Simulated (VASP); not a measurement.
# HW4C4 in VASP: notebook

HW4C4 is run at these levels: PBE; tasks: single point.

All numbers are computed with VASP 6.6.1; they aren't measurements. Logs are shortened: lines on timing, memory, paths and dates and some standing lists are left out, and cuts for length are marked.

**1. The cell of the first run**

The cell holds a slab with vacuum, 18 atoms: a = 5.787 Å, b = 5.787 Å, c = 17.247 Å, α = 90.00°, β = 90.00°, γ = 120.00°.

**2. Single point, PBE**

INCAR

```
PREC = Accurate
ENCUT = 520
EDIFF = 1E-7
ISMEAR = -1
SIGMA = 0.05
LREAL = Auto
LASPH = True
NELM = 60
ALGO = Normal
ISIF = 2
LWAVE = False
LCHARG = False
GGA = PE
NBANDS = 88
```

KPOINTS

```
Automatic mesh
0
Gamma
  4 4 1
```

POSCAR

```
HW4C4
1.0
    5.7868000837     -0.0000000483      0.0000000000
   -2.8934000837      5.0115159517      0.0000000000
    0.0000000000      0.0000000000     17.2472500000
W C H
8 8 2
Direct
    0.0000000000      0.0000000000      0.0579802600
   -0.0009639031     -0.0004819515      0.2262851751
   -0.0000000100      0.4999999950      0.0579802600
    0.0033815906      0.5016907953      0.2223835309
    0.4999999950      0.0000000050      0.0579802600
    0.5011722089      0.0015342969      0.2236806357
    0.4999999950      0.4999999900      0.0579802600
    0.5011722089      0.4996379120      0.2236806357
    0.3314533471      0.1657266736      0.1345038579
    0.3401690154      0.1700845077      0.2893035568
    0.3336617987      0.6668308994      0.1350378941
    0.3370863118      0.6685431559      0.2948366230
    0.8341312085      0.1657586352      0.1345541533
    0.8263271196      0.1699374017      0.2923408023
    0.8341312085      0.6683725732      0.1345541533
    0.8263271196      0.6563897179      0.2923408023
    0.8522477235      0.4261238618      0.3210150396
    0.3345664511      0.6672832255      0.3580866942
```

Potentials or basis: VASP PAW PBE potentials, release 64 (W_sv, C, H).

Command:

```
cat potpaw_PBE.64/W_sv/POTCAR potpaw_PBE.64/C/POTCAR potpaw_PBE.64/H/POTCAR > POTCAR
mpirun -np 1 vasp_std > vasp.out
```

OUTCAR:

```text
PREC = Accurate
   ENCUT = 520
   EDIFF = 1E-7
   ISMEAR = -1
   LREAL = Auto
   LASPH = True
   NELM = 60
   ISIF = 2
   GGA = PE

 ion  position               nearest neighbor table
   1  0.000  0.000  0.058-   9 2.12  13 2.12  15 2.12   5 2.89   7 2.89   3 2.89   3 2.89   5 2.89
                             7 2.89   2 2.90
   2  0.999  1.000  0.226-  10 2.03  14 2.06  16 2.06  13 2.29  15 2.29   9 2.30   6 2.89   8 2.89
                             4 2.89   4 2.89   8 2.90   6 2.90   1 2.90
   3  1.000  0.500  0.058-  15 2.13  13 2.13  11 2.14   4 2.84   7 2.89   5 2.89   1 2.89   1 2.89
                             7 2.89   5 2.89
   4  0.003  0.502  0.222-  17 1.86  16 2.06  14 2.06  12 2.09  11 2.24  15 2.26  13 2.26   3 2.84
                             8 2.89   6 2.89   2 2.89   2 2.89   8 2.90   6 2.90
   5  0.500  0.000  0.058-  13 2.13   9 2.13  11 2.13   6 2.86   7 2.89   1 2.89   3 2.89   1 2.89
                             3 2.89   7 2.89
   6  0.501  0.002  0.224-  10 2.00  14 2.01  12 2.07  13 2.27  11 2.27   9 2.27   5 2.86   8 2.88
                             4 2.89   2 2.89   2 2.90   4 2.90   8 2.90
   7  0.500  0.500  0.058-  15 2.13   9 2.13  11 2.13   8 2.86   5 2.89   3 2.89   1 2.89   3 2.89
                             1 2.89   5 2.89
   8  0.501  0.500  0.224-  10 2.00  16 2.01  12 2.07  15 2.27  11 2.27   9 2.27   7 2.86   6 2.88
                             4 2.89   2 2.89   2 2.90   4 2.90   6 2.90
   9  0.331  0.166  0.135-   1 2.12   7 2.13   5 2.13   8 2.27   6 2.27   2 2.30
  10  0.340  0.170  0.289-   6 2.00   8 2.00   2 2.03
  11  0.334  0.667  0.135-   5 2.13   7 2.13   3 2.14   4 2.24   6 2.27   8 2.27
  12  0.337  0.669  0.295-  18 1.09   8 2.07   6 2.07   4 2.09
  13  0.834  0.166  0.135-   1 2.12   5 2.13   3 2.13   4 2.26   6 2.27   2 2.29
  14  0.826  0.170  0.292-   6 2.01   4 2.06   2 2.06
  15  0.834  0.668  0.135-   1 2.12   7 2.13   3 2.13   4 2.26   8 2.27   2 2.29
  16  0.826  0.656  0.292-   8 2.01   4 2.06   2 2.06
  17  0.852  0.426  0.321-   4 1.86
  18  0.335  0.667  0.358-  12 1.09

  LATTYP: Found a hexagonal cell.
 ALAT       =     5.7868000837
 C/A-ratio  =     2.9804468360

  Lattice vectors:

 A1 = (   5.7868000837,  -0.0000000483,   0.0000000000)
 A2 = (  -2.8934000837,   5.0115159517,   0.0000000000)
 A3 = (   0.0000000000,   0.0000000000,  17.2472500000)

Analysis of symmetry for initial positions (statically):
=====================================================================
 Subroutine PRICEL returns:
 Original cell was already a primitive cell.

 Routine SETGRP: Setting up the symmetry group for a
 hexagonal supercell.

 Subroutine GETGRP returns: Found  2 space group operations
 (whereof  2 operations were pure point group operations)
 out of a pool of 24 trial point group operations.

The static configuration has the point symmetry C_1h.

Analysis of symmetry for dynamics (positions and initial velocities):
=====================================================================
 Subroutine PRICEL returns:
 Original cell was already a primitive cell.

 Routine SETGRP: Setting up the symmetry group for a
 hexagonal supercell.

 Subroutine GETGRP returns: Found  2 space group operations
 (whereof  2 operations were pure point group operations)
 out of a pool of 24 trial point group operations.

The dynamic configuration has the point symmetry C_1h.

 Subroutine INISYM returns: Found  2 space group operations
 (whereof  2 operations are pure point group operations),
 and found     1 'primitive' translations

----------------------------------------------------------------------------------------

                                     Primitive cell

  volume of cell :     500.1813

  direct lattice vectors                    reciprocal lattice vectors
     5.786800084 -0.000000048  0.000000000     0.172807077  0.099770212  0.000000000
    -2.893400084  5.011515952  0.000000000     0.000000002  0.199540421  0.000000000
     0.000000000  0.000000000 17.247250000     0.000000000  0.000000000  0.057980258

  length of vectors
     5.786800084  5.786800167 17.247250000     0.199540424  0.199540421  0.057980258

  position of ions in fractional coordinates (direct lattice)
     0.000000000  0.000000000  0.057980260
     0.999036097  0.999518049  0.226285175
     0.999999990  0.499999995  0.057980260
     0.003381591  0.501690795  0.222383531
     0.499999995  0.000000005  0.057980260
     0.501172209  0.001534297  0.223680636
[... 10 lines left out ...]
     0.852247723  0.426123862  0.321015040
     0.334566451  0.667283226  0.358086694

  ion indices of the primitive-cell ions
   primitive index   ion index
                 1           1
                 2           2
                 3           3
                 4           4
                 5           5
                 6           6
[... 10 lines left out ...]
                17          17
                18          18

----------------------------------------------------------------------------------------

 KPOINTS: Automatic mesh

Automatic generation of k-mesh.
 Grid dimensions read from file:
 generate k-points for:    4    4    1

 Generating k-lattice:

  Cartesian coordinates                     Fractional coordinates (reciprocal lattice)
     0.043201769  0.024942553  0.000000000     0.250000000  0.000000000  0.000000000
     0.000000000  0.049885105  0.000000000     0.000000000  0.250000000  0.000000000
     0.000000000  0.000000000  0.057980258     0.000000000  0.000000000  1.000000000

  Length of vectors
     0.049885106  0.049885105  0.057980258

  Shift w.r.t. Gamma in fractional coordinates (k-lattice)
     0.000000000  0.000000000  0.000000000

 Subroutine IBZKPT returns following result:
 ===========================================

 Found      7 irreducible k-points:

 Following reciprocal coordinates:
            Coordinates               Weight
  0.000000  0.000000  0.000000      1.000000
  0.250000  0.000000  0.000000      2.000000
  0.000000  0.250000  0.000000      4.000000
  0.500000  0.000000  0.000000      1.000000
  0.000000  0.500000  0.000000      2.000000
  0.250000  0.250000  0.000000      4.000000
 -0.250000  0.500000  0.000000      2.000000
   k-points           NKPTS =      7   k-points in BZ     NKDIM =      7   number of bands    NBANDS=     88
   number of dos      NEDOS =    301   number of ions     NIONS =     18
   total plane-waves  NPLWV = 294912
   dimension x,y,z NGX =    48 NGY =   48 NGZ =  128
   dimension x,y,z NGXF=    96 NGYF=   96 NGZF=  256
   ions per type =               8   8   2
   NGX,Y,Z   is equivalent  to a cutoff of  13.79, 13.79, 12.34 a.u.
   NGXF,Y,Z  is equivalent  to a cutoff of  27.58, 27.58, 24.68 a.u.
 SYSTEM =  unknown system
   PREC   = accura    normal or accurate (medium, high low for compatibility)
   ISTART =      0    job   : 0-new  1-cont  2-samecut
   ICHARG =      2    charge: 1-file 2-atom 10-const
   ISPIN  =      1    spin polarized calculation?
   LNONCOLLINEAR =      F non collinear calculations
   LSORBIT =      F    spin-orbit coupling
   LASPH  =      T    aspherical Exc in radial PAW
   ENCUT  =  520.0 eV  38.22 Ry    6.18 a.u.  10.76 10.76 32.07*2*pi/ulx,y,z
   NELM   =     60;   NELMIN=  2; NELMDL= -5     # of ELM steps
   EDIFF  = 0.1E-06   stopping-criterion for ELM
   LREAL  =      T    real-space projection
   EDIFFG = 0.1E-05   stopping-criterion for IOM
   NSW    =      0    number of steps for IOM
   IBRION =     -1    ionic relax: 0-MD 1-quasi-New 2-CG
   NFREE  =      0    steps in history (QN), initial steepest desc. (CG)
   ISIF   =      2    stress and relaxation
   ISYM   =      2    0-nonsym 1-usesym 2-fastsym
   POTIM  = 0.5000    time-step for ionic-motion
   TEBEG  =    0.0;   TEEND  =   0.0 temperature during run
   PSTRESS=    0.0 pullay stress
   NELECT =     146.0000    total number of electrons
   NUPDOWN=      -1.0000    fix difference up-down
   EMIN   =  10.00;   EMAX   =-10.00  energy-range for DOS
   EFERMI =   0.00;   METHOD = LEGACY
   ISMEAR =    -1;   SIGMA  =   0.05  broadening in eV -4-tet -1-fermi 0-gaus
   EFERMI_NEDOS =   21; number of points for ismear=-14 and -15
   IALGO  =     38    algorithm
   IMIX   =      4    mixing-type and parameters
     AMIX     =   0.40;   BMIX     =  1.00
     AMIX_MAG =   1.60;   BMIX_MAG =  1.00
  volume/ion in A,a.u.               =      27.79       187.52
  Fermi-wavevector in a.u.,A,eV,Ry     =   1.085967  2.052180 16.045682  1.179324
  Thomas-Fermi vector in A             =   2.222093
   LORBIT       =      0    0 simple, 1 ext, 2 COOP (PROOUT), +10 PAW based schemes
   GGA     = PE    functional components
   LHFCALC =     F    Hartree Fock is set to
   AEXX    =    0.0000 exact exchange contribution
   IVDW    =     0    specifies the selected vdW correction
   LEPSILON=     F    determine dielectric tensor
   LRPA    =     F    only Hartree local field effects (RPA)
 non-spin polarized calculation
  energy-cutoff  :      520.00
  volume of cell :      500.18
 maximum number of plane-waves:     13488
 NGX is ok and might be reduce to    48

 number of electron     145.9999987 magnetization

 Free energy of the ion-electron system (eV)
  ---------------------------------------------------
  ext. energy  EPLUGINS =         0.00000000
  ---------------------------------------------------
  free energy    TOTEN  =      -170.59320753 eV

  energy without entropy =     -170.53808675  energy(sigma->0) =     -170.56564714

 E-fermi :   0.3874     XC(G=0):  -5.8346

 val. band max:        0.3285213482   @ k =   0.0000   0.2500   0.0000
 cond. band min:       0.3920254834   @ k =   0.2500   0.2500   0.0000
 fundamental gap:      0.0635041352
 Fermi energy:         0.3874061059

 k-point     1 :       0.0000    0.0000    0.0000
  band No.  band energies     occupation
      1     -73.7138      2.00000
      2     -73.6713      2.00000
      3     -73.4791      2.00000
      4     -73.4663      2.00000
      5     -73.4432      2.00000
      6     -73.4199      2.00000
[... 605 lines left out ...]
     84       2.7658      0.00000
     85       3.4005      0.00000
 [bands above 85 left out]

------------------------ aborting loop because EDIFF is reached ----------------------------------------

  FORCE on cell =-STRESS in cart. coord.  units (eV):
  Direction    XX          YY          ZZ          XY          YZ          ZX
  --------------------------------------------------------------------------------------
  -------------------------------------------------------------------------------------
  Total        9.8546080      8.4776038      0.8616941      1.1925206      0.0037865      0.0065575
  in kB       31.5662130     27.1554026      2.7601727      3.8198738      0.0121288      0.0210048
  external PRESSURE =      20.4939295 kB  Pullay stress =       0.0000000 kB

 VOLUME and BASIS-vectors are now :
 -----------------------------------------------------------------------------
  energy-cutoff  :      520.00
  volume of cell :      500.18
      direct lattice vectors                 reciprocal lattice vectors
     5.786800084 -0.000000048  0.000000000     0.172807077  0.099770212  0.000000000
    -2.893400084  5.011515952  0.000000000     0.000000002  0.199540421  0.000000000
     0.000000000  0.000000000 17.247250000     0.000000000  0.000000000  0.057980258

 POSITION                                       TOTAL-FORCE (eV/Angst)
 -----------------------------------------------------------------------------------
      0.00000      0.00000      1.00000        -0.051448     -0.029703      0.015940
      2.88922      5.00910      3.90280        -0.003544     -0.002046     -0.020363
      4.34010      2.50576      1.00000         0.091607      0.052889     -0.147762
     -1.43202      2.51423      3.83550         0.006178      0.003567     -0.018094
      2.89340      0.00000      1.00000        -0.006614     -0.042891     -0.048939
      2.89574      0.00769      3.85788         0.007680     -0.016526     -0.021716
[... 10 lines left out ...]
      3.69884      2.13553      5.53663         0.001499      0.000866      0.006489
      0.00535      3.34410      6.17601        -0.001413     -0.000816      0.011455
 -----------------------------------------------------------------------------------
    total drift:                                0.015356      0.008865      0.012452

  FREE ENERGIE OF THE ION-ELECTRON SYSTEM (eV)
  ---------------------------------------------------
  free  energy   TOTEN  =      -170.5932075308 eV

  energy  without entropy=     -170.5380867497  energy(sigma->0) =     -170.56564714
```

It took 26 min on 1 thread of Intel Xeon 8259CL, shared host; peak memory 0.72 GiB.

What came out:

```
Free energy            : -170.5932 eV
Largest force          : 0.182 eV/Å
Band gap on the k mesh : zero (bands 73 and 74 overlap by 0.89 eV)
```

Forces in eV/Å, atoms in the order of the input:
```
W   -0.051 -0.030  0.016
W   -0.004 -0.002 -0.020
W    0.092  0.053 -0.148
W    0.006  0.004 -0.018
W   -0.007 -0.043 -0.049
W    0.008 -0.017 -0.022
W   -0.040  0.016 -0.049
W   -0.010  0.015 -0.022
C   -0.001 -0.001  0.002
C    0.006  0.004  0.089
C   -0.002 -0.001  0.002
C    0.007  0.004  0.045
C    0.001 -0.001  0.000
C    0.000 -0.005  0.077
C   -0.001  0.002  0.000
C   -0.004  0.003  0.077
H    0.001  0.001  0.006
H   -0.001 -0.001  0.011
```

Caveat: there is no dipole correction, which matters where the two faces differ; spin-orbit coupling is left out, which moves the levels of the heavy elements.

**3. Single point, PBE**

INCAR

```
ALGO = Normal ; EDIFF = 1E-6
ENCUT = 520 ; GGA = PE
ISIF = 2 ; ISMEAR = -1
LASPH = T ; LCHARG = T
LELF = T ; LREAL = Auto
LVHAR = T ; LWAVE = F
NBANDS = 88 ; NELM = 100
PREC = Accurate ; SIGMA = 0.05
```

KPOINTS

```
k-points
0
Gamma
  4 4 1
```

POSCAR

```
HW4C4
1.0
    5.7868000000      0.0000000000      0.0000000000
   -2.8934000000      5.0115160000      0.0000000000
    0.0000000000      0.0000000000     17.2472500000
W C H
8 8 2
Direct
    0.0000000000      0.0000000000      0.0579802577
   -0.0009637971     -0.0004818901      0.2262851759
    0.0000000000      0.5000000000      0.0579802577
    0.0033814697      0.5016907060      0.2223835104
    0.5000000000      0.0000000000      0.0579802577
    0.5011721929      0.0015342663      0.2236806447
    0.5000000000      0.5000000000      0.0579802577
    0.5011721693      0.4996378341      0.2236806447
    0.3314534162      0.1657266983      0.1345038774
    0.3401690711      0.1700844615      0.2893035701
    0.3336619004      0.6668309549      0.1350378756
    0.3370862873      0.6685432113      0.2948366261
    0.8341311268      0.1657586247      0.1345541463
    0.8263271365      0.1699374002      0.2923408080
    0.8341311767      0.6683726042      0.1345541463
    0.8263271028      0.6563896035      0.2923408080
    0.8522476089      0.4261237518      0.3210150604
    0.3345665200      0.6672833131      0.3580867095
```

Potentials or basis: VASP PAW PBE potentials, release 64 (W_sv, C, H).

Command:

```
cat potpaw_PBE.64/W_sv/POTCAR potpaw_PBE.64/C/POTCAR potpaw_PBE.64/H/POTCAR > POTCAR
mpirun -np 1 vasp_std > vasp.out
```

Run time: 22 min. Hardware: 1 thread of Intel Xeon 8259CL, shared host; peak memory 0.72 GiB.

It converged, with:

```yaml
Free_energy: -170.5932 eV
Largest_force: 0.182 eV/Å
Band_gap_on_the_k_mesh: zero (bands 73 and 74 overlap by 0.89 eV)
```

Forces in eV/Å, atoms in the order of the input:
```
W   -0.051 -0.030  0.016
W   -0.004 -0.002 -0.020
W    0.092  0.053 -0.148
W    0.006  0.004 -0.018
W   -0.007 -0.043 -0.049
W    0.008 -0.017 -0.022
W   -0.040  0.016 -0.049
W   -0.010  0.015 -0.022
C   -0.001 -0.001  0.002
C    0.006  0.004  0.089
C   -0.002 -0.001  0.002
C    0.007  0.004  0.045
C    0.001 -0.001  0.000
C    0.000 -0.005  0.077
C   -0.001  0.002  0.000
C   -0.004  0.003  0.077
H    0.002  0.001  0.006
H   -0.001 -0.001  0.011
```

Levels at points of the mesh, in eV from the Fermi level:
```
           k point  band 69  band 70  band 71  band 72  band 73  band 74  band 75  band 76  band 77  band 78
(0.00, 0.00, 0.00)    -0.63     0.27     0.31     0.50     0.50     0.56     0.68     0.91     1.11     2.16
(0.50, 0.00, 0.00)    -1.06    -1.05    -1.02    -0.70    -0.59    -0.38     0.65     0.87     1.48     1.49
(0.00, 0.50, 0.00)    -1.05    -1.05    -0.89    -0.59    -0.49    -0.35     0.45     1.07     1.44     1.48
```

Caveat: there is no dipole correction, which matters where the two faces differ; spin-orbit coupling is left out, which moves the levels of the heavy elements.

**4. Single point, PBE**

INCAR

```
SYSTEM = HW4C4
PREC = Accurate
ENCUT = 520
EDIFF = 1E-6
ISMEAR = -1
SIGMA = 0.05
LREAL = Auto
LASPH = .TRUE.
NELM = 100
ALGO = Normal
ISIF = 2
LWAVE = .FALSE.
LCHARG = .TRUE.
GGA = PE
LELF = .TRUE.
LVHAR = .TRUE.
NBANDS = 88
```

KPOINTS

```
regular mesh
0
G
  4 4 1
  0 0 0
```

POSCAR is that of step 3.

Command:

```
cat potpaw_PBE.64/W_sv/POTCAR potpaw_PBE.64/C/POTCAR potpaw_PBE.64/H/POTCAR > POTCAR
mpirun -np 1 vasp_std > vasp.out
```

It took 22 min on 1 thread of Intel Xeon 8259CL, shared host; peak memory 0.72 GiB.

Results (log left out):

| Item | Value |
| --- | --- |
| Free energy | -170.5932 eV |
| Largest force | 0.182 eV/Å |
| Band gap on the k mesh | zero (bands 73 and 74 overlap by 0.89 eV) |

Forces on the atoms (eV/Å):
```
W   -0.051 -0.030  0.016
W   -0.004 -0.002 -0.020
W    0.092  0.053 -0.148
W    0.006  0.004 -0.018
W   -0.007 -0.043 -0.049
W    0.008 -0.017 -0.022
W   -0.040  0.016 -0.049
W   -0.010  0.015 -0.022
C   -0.001 -0.001  0.002
C    0.006  0.004  0.089
C   -0.002 -0.001  0.002
C    0.007  0.004  0.045
C    0.001 -0.001  0.000
C    0.000 -0.005  0.077
C   -0.001  0.002  0.000
C   -0.004  0.003  0.077
H    0.002  0.001  0.006
H   -0.001 -0.001  0.011
```

Levels at points of the mesh, in eV from the Fermi level:
```csv
k point,band 71,band 72,band 73,band 74,band 75,band 76
"(0.00, 0.00, 0.00)",0.31,0.50,0.50,0.56,0.68,0.91
"(0.50, 0.00, 0.00)",-1.02,-0.70,-0.59,-0.38,0.65,0.87
"(0.00, 0.50, 0.00)",-0.89,-0.59,-0.49,-0.35,0.45,1.07
```

Caveat: there is no dipole correction, which matters where the two faces differ; spin-orbit coupling is left out, which moves the levels of the heavy elements.

The gap in the log of VASP goes by the Fermi energy; the results here count the filled bands.